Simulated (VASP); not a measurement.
A run of VASP 6.6.1 is set up as follows.

Contents of INCAR:

```
ALGO     = Normal         # electronic algorithm
EDIFF    = 1E-6           # SCF threshold, eV
ENCUT    = 500            # plane-wave cutoff, eV
GGA      = PE             # functional
GGA_COMPAT= F            
ISIF     = 2              # what is computed and relaxed
ISMEAR   = 0              # smearing method
LASPH    = T              # aspherical terms in the spheres
LCHARG   = F              # write CHGCAR
LREAL    = F              # projectors in reciprocal space
LWAVE    = F              # write WAVECAR
NBANDS   = 34             # bands
NELM     = 120            # most SCF steps
PREC     = Accurate       # precision mode
SIGMA    = 0.15           # smearing width, eV
```

KPOINTS

```
k-points
0
Gamma
  2 2 3
```

File POSCAR:

```
BaCdCl4
1.0
    6.6685731291      0.0000000000      0.0000000000
   -3.3342865646      5.7751537368      0.0000000000
    0.0000000000      0.0000000000      4.3382624119
Ba Cd Cl
1 1 4
Direct
    0.0000000000      0.0000000000      0.0000000000
    0.3333333333      0.6666666667      0.0000000000
    0.6666666667      0.3333333333      0.0000000000
    1.0214687967      0.5107343984      0.5000000000
    0.4892656016      0.5107343984      0.5000000000
    0.4892656016     -0.0214687967      0.5000000000
```

Potentials or basis: VASP PAW PBE potentials, release 64 (Ba_sv, Cd, Cl).

The run is started by

```bash
$ cat potpaw_PBE.64/Ba_sv/POTCAR potpaw_PBE.64/Cd/POTCAR potpaw_PBE.64/Cl/POTCAR > POTCAR
$ mpirun -np 1 vasp_std > vasp.out
```

What does it give for the pressure?

0.3 GPa.

Estimate the band gap on the k mesh.

zero (bands 25 and 26 overlap by 0.10 eV).

Stress tensor (GPa, compression positive):
```
 0.47  0.00  0.00
 0.00  0.47  0.00
 0.00  0.00 -0.02
```

Caveat: the k points lie up to 0.54 Å⁻¹ apart; semilocal functionals underestimate gaps, and a narrow one can read as zero; spin-orbit coupling is left out, which moves the levels of the heavy elements.

Run time: the PBE single point behind this (6 atoms in its input) took 22 s on one MPI rank of Intel Xeon 8481C. The host was shared with other jobs.
